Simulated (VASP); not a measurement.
# Zr3PdSe4 (P6_3/m) in VASP: single point with PBE

Aim: the single point of Zr3PdSe4 with PBE.

All numbers are computed with VASP 6.6.1; they aren't measurements. Logs are shortened: lines on timing, memory, paths and dates and some standing lists are left out, and cuts for length are marked.

### Step 1. The cell of the first run

Symmetry: P6_3/m, No. 176, hexagonal system. Conventional cell: a = 10.177 Å, b = 10.177 Å, c = 4.241 Å, α = 90.00°, β = 90.00°, γ = 120.00°. Within 3.6 Å of Zr (site symmetry m) lie 6 Se at 2.73 to 2.89 Å and 4 Zr at 3.40 to 3.56 Å. Within 2.8 Å of Pd (site symmetry -3) lie 2 Pd at 2.12 Å. Within 3.8 Å of Se (site symmetry m) lie 4 Zr at 2.73 to 2.78 Å and 2 Pd at 3.50 Å and 3 Se at 3.71 to 3.80 Å. Within 3.8 Å of Se (site symmetry -6) lie 6 Zr at 2.89 Å and 9 Se at 3.71 to 3.80 Å.

### Step 2. Single point, PBE

Input file INCAR:

```
SYSTEM = Zr3PdSe4
PREC = Accurate
ENCUT = 500
EDIFF = 1E-6
ISMEAR = 0
SIGMA = 0.15
LREAL = .False.
LASPH = .True.
NELM = 120
ALGO = Normal
ISIF = 2
LWAVE = .False.
LCHARG = .True.
GGA = PE
LELF = .True.
LVHAR = .True.
NBANDS = 84
GGA_COMPAT = .False.
```

Input file KPOINTS:

```
Automatic mesh
0
Gamma
  2 2 3
  0 0 0
```

Input file POSCAR:

```
Zr3PdSe4
1.0
   10.1769099785      0.0000000000      0.0000000000
   -5.0884549892      8.8134625734      0.0000000000
    0.0000000000      0.0000000000      4.2408588361
Zr Pd Se
6 2 8
Direct
    0.5165539476      0.8683204087      0.7500000000
    0.4834460524      0.1316795913      0.2500000000
    0.8683204087      0.3517664611      0.2500000000
    0.1316795913      0.6482335389      0.7500000000
    0.3517664611      0.4834460524      0.7500000000
    0.6482335389      0.5165539476      0.2500000000
    0.0000000000      0.0000000000      0.0000000000
    0.0000000000      0.0000000000      0.5000000000
    0.3078527288      0.9624455842      0.7500000000
    0.6921472712      0.0375544158      0.2500000000
    0.6666666667      0.3333333333      0.7500000000
    0.9624455842      0.6545928554      0.2500000000
    0.0375544158      0.3454071446      0.7500000000
    0.6545928554      0.6921472712      0.7500000000
    0.3454071446      0.3078527288      0.2500000000
    0.3333333333      0.6666666667      0.2500000000
```

Potentials or basis: VASP PAW PBE potentials, release 64 (Zr_sv, Pd, Se).

The run is started by

```console
cat potpaw_PBE.64/Zr_sv/POTCAR potpaw_PBE.64/Pd/POTCAR potpaw_PBE.64/Se/POTCAR > POTCAR
mpirun -np 1 vasp_std > vasp.out
```

OUTCAR:

```text
SYSTEM = Zr3PdSe4
   PREC = Accurate
   ENCUT = 500
   EDIFF = 1E-6
   ISMEAR = 0
   LREAL = .False.
   LASPH = .True.
   NELM = 120
   ISIF = 2
   GGA = PE

 ion  position               nearest neighbor table
   1  0.517  0.868  0.750-   9 2.73  10 2.75  10 2.75  14 2.78  16 2.89  16 2.89   5 3.40   4 3.40
                             2 3.56   2 3.56
   2  0.483  0.132  0.250-  10 2.73   9 2.75   9 2.75  15 2.78  11 2.89  11 2.89   6 3.40   3 3.40
                             1 3.56   1 3.56
   3  0.868  0.352  0.250-  12 2.73  13 2.75  13 2.75  10 2.78  11 2.89  11 2.89   6 3.40   2 3.40
                             4 3.56   4 3.56
   4  0.132  0.648  0.750-  13 2.73  12 2.75  12 2.75   9 2.78  16 2.89  16 2.89   5 3.40   1 3.40
                             3 3.56   3 3.56
   5  0.352  0.483  0.750-  14 2.73  15 2.75  15 2.75  13 2.78  16 2.89  16 2.89   4 3.40   1 3.40
                             6 3.56   6 3.56
   6  0.648  0.517  0.250-  15 2.73  14 2.75  14 2.75  12 2.78  11 2.89  11 2.89   3 3.40   2 3.40
                             5 3.56   5 3.56
   7  0.000  0.000  0.000-   8 2.12   8 2.12
   8  0.000  0.000  0.500-   7 2.12   7 2.12
   9  0.308  0.962  0.750-   1 2.73   2 2.75   2 2.75   4 2.78
  10  0.692  0.038  0.250-   2 2.73   1 2.75   1 2.75   3 2.78
  11  0.667  0.333  0.750-   3 2.89   3 2.89   2 2.89   2 2.89   6 2.89   6 2.89
  12  0.962  0.655  0.250-   3 2.73   4 2.75   4 2.75   6 2.78
  13  0.038  0.345  0.750-   4 2.73   3 2.75   3 2.75   5 2.78
  14  0.655  0.692  0.750-   5 2.73   6 2.75   6 2.75   1 2.78
  15  0.345  0.308  0.250-   6 2.73   5 2.75   5 2.75   2 2.78
  16  0.333  0.667  0.250-   4 2.89   4 2.89   1 2.89   1 2.89   5 2.89   5 2.89

  LATTYP: Found a hexagonal cell.
 ALAT       =    10.1769099785
 C/A-ratio  =     0.4167138007

  Lattice vectors:

 A1 = (  10.1769099785,   0.0000000000,   0.0000000000)
 A2 = (  -5.0884549892,   8.8134625734,   0.0000000000)
 A3 = (   0.0000000000,   0.0000000000,   4.2408588361)

Analysis of symmetry for initial positions (statically):
=====================================================================
 Subroutine PRICEL returns:
 Original cell was already a primitive cell.

 Routine SETGRP: Setting up the symmetry group for a
 hexagonal supercell.

 Subroutine GETGRP returns: Found 12 space group operations
 (whereof  6 operations were pure point group operations)
 out of a pool of 24 trial point group operations.

The static configuration has the point symmetry S_6 .
 The point group associated with its full space group is C_6h.

Analysis of symmetry for dynamics (positions and initial velocities):
=====================================================================
 Subroutine PRICEL returns:
 Original cell was already a primitive cell.

 Routine SETGRP: Setting up the symmetry group for a
 hexagonal supercell.

 Subroutine GETGRP returns: Found 12 space group operations
 (whereof  6 operations were pure point group operations)
 out of a pool of 24 trial point group operations.

The dynamic configuration has the point symmetry S_6 .
 The point group associated with its full space group is C_6h.

 Subroutine INISYM returns: Found 12 space group operations
 (whereof  6 operations are pure point group operations),
 and found     1 'primitive' translations

----------------------------------------------------------------------------------------

                                     Primitive cell

  volume of cell :     380.3788

  direct lattice vectors                    reciprocal lattice vectors
    10.176909978  0.000000000  0.000000000     0.098261653  0.056731392  0.000000000
    -5.088454989  8.813462573  0.000000000     0.000000000  0.113462784  0.000000000
     0.000000000  0.000000000  4.240858836     0.000000000  0.000000000  0.235801294

  length of vectors
    10.176909978 10.176909978  4.240858836     0.113462784  0.113462784  0.235801294

  position of ions in fractional coordinates (direct lattice)
     0.516553948  0.868320409  0.750000000
     0.483446052  0.131679591  0.250000000
     0.868320409  0.351766461  0.250000000
     0.131679591  0.648233539  0.750000000
     0.351766461  0.483446052  0.750000000
     0.648233539  0.516553948  0.250000000
[... 8 lines left out ...]
     0.345407145  0.307852729  0.250000000
     0.333333333  0.666666667  0.250000000

  ion indices of the primitive-cell ions
   primitive index   ion index
                 1           1
                 2           2
                 3           3
                 4           4
                 5           5
                 6           6
[... 8 lines left out ...]
                15          15
                16          16

----------------------------------------------------------------------------------------

 KPOINTS: Automatic mesh

Automatic generation of k-mesh.
 Grid dimensions read from file:
 generate k-points for:    2    2    3

 Generating k-lattice:

  Cartesian coordinates                     Fractional coordinates (reciprocal lattice)
     0.049130827  0.028365696  0.000000000     0.500000000  0.000000000  0.000000000
     0.000000000  0.056731392  0.000000000     0.000000000  0.500000000  0.000000000
     0.000000000  0.000000000  0.078600431     0.000000000  0.000000000  0.333333333

  Length of vectors
     0.056731392  0.056731392  0.078600431

  Shift w.r.t. Gamma in fractional coordinates (k-lattice)
     0.000000000  0.000000000  0.000000000

 Subroutine IBZKPT returns following result:
 ===========================================

 Found      4 irreducible k-points:

 Following reciprocal coordinates:
            Coordinates               Weight
  0.000000  0.000000  0.000000      1.000000
  0.500000  0.000000  0.000000      3.000000
  0.000000  0.000000  0.333333      2.000000
  0.500000  0.000000  0.333333      6.000000
   k-points           NKPTS =      4   k-points in BZ     NKDIM =      4   number of bands    NBANDS=     84
   number of dos      NEDOS =    301   number of ions     NIONS =     16
   total plane-waves  NPLWV = 204800
   dimension x,y,z NGX =    80 NGY =   80 NGZ =   32
   dimension x,y,z NGXF=   160 NGYF=  160 NGZF=   64
   ions per type =               6   2   8
   NGX,Y,Z   is equivalent  to a cutoff of  13.07, 13.07, 12.54 a.u.
   NGXF,Y,Z  is equivalent  to a cutoff of  26.14, 26.14, 25.09 a.u.
 SYSTEM =  Zr3PdSe4
   PREC   = accura    normal or accurate (medium, high low for compatibility)
   ISTART =      0    job   : 0-new  1-cont  2-samecut
   ICHARG =      2    charge: 1-file 2-atom 10-const
   ISPIN  =      1    spin polarized calculation?
   LNONCOLLINEAR =      F non collinear calculations
   LSORBIT =      F    spin-orbit coupling
   LASPH  =      T    aspherical Exc in radial PAW
   ENCUT  =  500.0 eV  36.75 Ry    6.06 a.u.  18.55 18.55  7.73*2*pi/ulx,y,z
   NELM   =    120;   NELMIN=  2; NELMDL= -5     # of ELM steps
   EDIFF  = 0.1E-05   stopping-criterion for ELM
   LREAL  =      F    real-space projection
   EDIFFG = 0.1E-04   stopping-criterion for IOM
   NSW    =      0    number of steps for IOM
   IBRION =     -1    ionic relax: 0-MD 1-quasi-New 2-CG
   NFREE  =      0    steps in history (QN), initial steepest desc. (CG)
   ISIF   =      2    stress and relaxation
   ISYM   =      2    0-nonsym 1-usesym 2-fastsym
   POTIM  = 0.5000    time-step for ionic-motion
   TEBEG  =    0.0;   TEEND  =   0.0 temperature during run
   PSTRESS=    0.0 pullay stress
   NELECT =     140.0000    total number of electrons
   NUPDOWN=      -1.0000    fix difference up-down
   EMIN   =  10.00;   EMAX   =-10.00  energy-range for DOS
   EFERMI =   0.00;   METHOD = LEGACY
   ISMEAR =     0;   SIGMA  =   0.15  broadening in eV -4-tet -1-fermi 0-gaus
   EFERMI_NEDOS =   21; number of points for ismear=-14 and -15
   IALGO  =     38    algorithm
   IMIX   =      4    mixing-type and parameters
     AMIX     =   0.40;   BMIX     =  1.00
     AMIX_MAG =   1.60;   BMIX_MAG =  1.00
  volume/ion in A,a.u.               =      23.77       160.43
  Fermi-wavevector in a.u.,A,eV,Ry     =   1.173218  2.217061 18.727611  1.376441
  Thomas-Fermi vector in A             =   2.309635
   LORBIT       =      0    0 simple, 1 ext, 2 COOP (PROOUT), +10 PAW based schemes
   GGA     = PE    functional components
   LHFCALC =     F    Hartree Fock is set to
   AEXX    =    0.0000 exact exchange contribution
   IVDW    =     0    specifies the selected vdW correction
   LEPSILON=     F    determine dielectric tensor
   LRPA    =     F    only Hartree local field effects (RPA)
 non-spin polarized calculation
 Gauss-broadening in eV      SIGMA  =   0.15
  energy-cutoff  :      500.00
  volume of cell :      380.38
 maximum number of plane-waves:      9666
 NGX is ok and might be reduce to    80

 number of electron     140.0000000 magnetization

 Free energy of the ion-electron system (eV)
  ---------------------------------------------------
  ext. energy  EPLUGINS =         0.00000000
  ---------------------------------------------------
  free energy    TOTEN  =      -102.26273684 eV

  energy without entropy =     -102.10215807  energy(sigma->0) =     -102.18244746

 E-fermi :   6.2975     XC(G=0): -10.0784

 val. band max:        6.2973639050   @ k =   0.5000   0.0000   0.0000
 cond. band min:       6.3297381611   @ k =   0.0000   0.0000   0.0000
 fundamental gap:      0.0323742561
 Fermi energy:         6.2974672992

 k-point     1 :       0.0000    0.0000    0.0000
  band No.  band energies     occupation
      1     -43.4121      2.00000
      2     -43.3987      2.00000
      3     -43.3945      2.00000
      4     -43.3945      2.00000
      5     -43.3816      2.00000
      6     -43.3816      2.00000
[... 74 lines left out ...]
     81       8.1190      0.00000
     82       8.3162      0.00000

 k-point     2 :       0.5000    0.0000    0.0000
  band No.  band energies     occupation
      1     -43.4093      2.00000
      2     -43.4057      2.00000
      3     -43.3945      2.00000
      4     -43.3877      2.00000
      5     -43.3843      2.00000
      6     -43.3816      2.00000
[... 74 lines left out ...]
     81       7.9004      0.00000
     82       8.1805      0.00000

 k-point     3 :       0.0000    0.0000    0.3333
  band No.  band energies     occupation
      1     -43.4077      2.00000
      2     -43.4010      2.00000
      3     -43.3903      2.00000
      4     -43.3903      2.00000
      5     -43.3838      2.00000
      6     -43.3838      2.00000
[... 74 lines left out ...]
     81       8.0740      0.00000
     82       8.0751      0.00000

 k-point     4 :       0.5000    0.0000    0.3333
  band No.  band energies     occupation
      1     -43.4060      2.00000
      2     -43.4039      2.00000
      3     -43.3903      2.00000
      4     -43.3875      2.00000
      5     -43.3855      2.00000
      6     -43.3838      2.00000
[... 74 lines left out ...]
     81       7.9126      0.00000
     82       8.1519      0.00000
 [bands above 82 left out]

------------------------ aborting loop because EDIFF is reached ----------------------------------------

  FORCE on cell =-STRESS in cart. coord.  units (eV):
  Direction    XX          YY          ZZ          XY          YZ          ZX
  --------------------------------------------------------------------------------------
  -------------------------------------------------------------------------------------
  Total       -0.7555354     -0.7555354     -1.9534539     -0.0000005      0.0000000     -0.0000000
  in kB       -3.1823585     -3.1823585     -8.2280596     -0.0000020      0.0000000     -0.0000000
  external PRESSURE =      -4.8642589 kB  Pullay stress =       0.0000000 kB

 VOLUME and BASIS-vectors are now :
 -----------------------------------------------------------------------------
  energy-cutoff  :      500.00
  volume of cell :      380.38
      direct lattice vectors                 reciprocal lattice vectors
    10.176909978  0.000000000  0.000000000     0.098261653  0.056731392  0.000000000
    -5.088454989  8.813462573  0.000000000     0.000000000  0.113462784  0.000000000
     0.000000000  0.000000000  4.240858836     0.000000000  0.000000000  0.235801294

 POSITION                                       TOTAL-FORCE (eV/Angst)
 -----------------------------------------------------------------------------------
      0.83851      7.65291      3.18064         0.034163      0.011602      0.000000
      4.24994      1.16055      1.06021        -0.034163     -0.011602     -0.000000
      7.04687      3.10028      1.06021         0.027129     -0.023785     -0.000000
     -1.95842      5.71318      3.18064        -0.027129      0.023785      0.000000
      1.11990      4.26083      3.18064        -0.007034     -0.035386     -0.000000
      3.96855      4.55263      1.06021         0.007034      0.035386      0.000000
[... 8 lines left out ...]
      1.94868      2.71325      1.06021        -0.031625     -0.010144     -0.000000
     -0.00000      5.87564      1.06021        -0.000000      0.000000     -0.000000
 -----------------------------------------------------------------------------------
    total drift:                                0.000000      0.000000      0.000000

  FREE ENERGIE OF THE ION-ELECTRON SYSTEM (eV)
  ---------------------------------------------------
  free  energy   TOTEN  =      -102.2627368445 eV

  energy  without entropy=     -102.1021580683  energy(sigma->0) =     -102.18244746
```

Wall time 4.8 min (1 thread of Intel Xeon 8481C, shared host); peak memory 0.54 GiB.

What came out:

| Quantity | Value |
| --- | --- |
| Free energy | -102.2627 eV |
| Pressure | -0.5 GPa |
| Largest force | 0.036 eV/Å |
| Band gap on the k mesh | zero (bands 70 and 71 overlap by 0.38 eV) |

Forces on the atoms (eV/Å):
```
Zr   0.034  0.012  0.000
Zr  -0.034 -0.012  0.000
Zr   0.027 -0.024  0.000
Zr  -0.027  0.024  0.000
Zr  -0.007 -0.035  0.000
Zr   0.007  0.035  0.000
Pd   0.000  0.000  0.000
Pd   0.000  0.000  0.000
Se  -0.025  0.022  0.000
Se   0.025 -0.022  0.000
Se   0.000  0.000  0.000
Se   0.007  0.032  0.000
Se  -0.007 -0.032  0.000
Se   0.032  0.010  0.000
Se  -0.032 -0.010  0.000
Se   0.000  0.000  0.000
```

Stress tensor (GPa, compression positive):
```
-0.32  0.00  0.00
 0.00 -0.32  0.00
 0.00  0.00 -0.82
```

Levels at points of the mesh, in eV from the Fermi level:
```
           k point  band 66  band 67  band 68  band 69  band 70  band 71  band 72  band 73  band 74  band 75
(0.00, 0.00, 0.00)    -0.83    -0.05    -0.04    -0.04     0.03     0.03     0.19     0.19     0.25     0.25
(0.50, 0.00, 0.00)    -0.71    -0.10     0.00     0.03     0.06     0.19     0.19     0.29     0.36     0.80
```

Caveat: the k points lie up to 0.49 Å⁻¹ apart.

The gap in the log of VASP goes by the Fermi energy; the results here count the filled bands.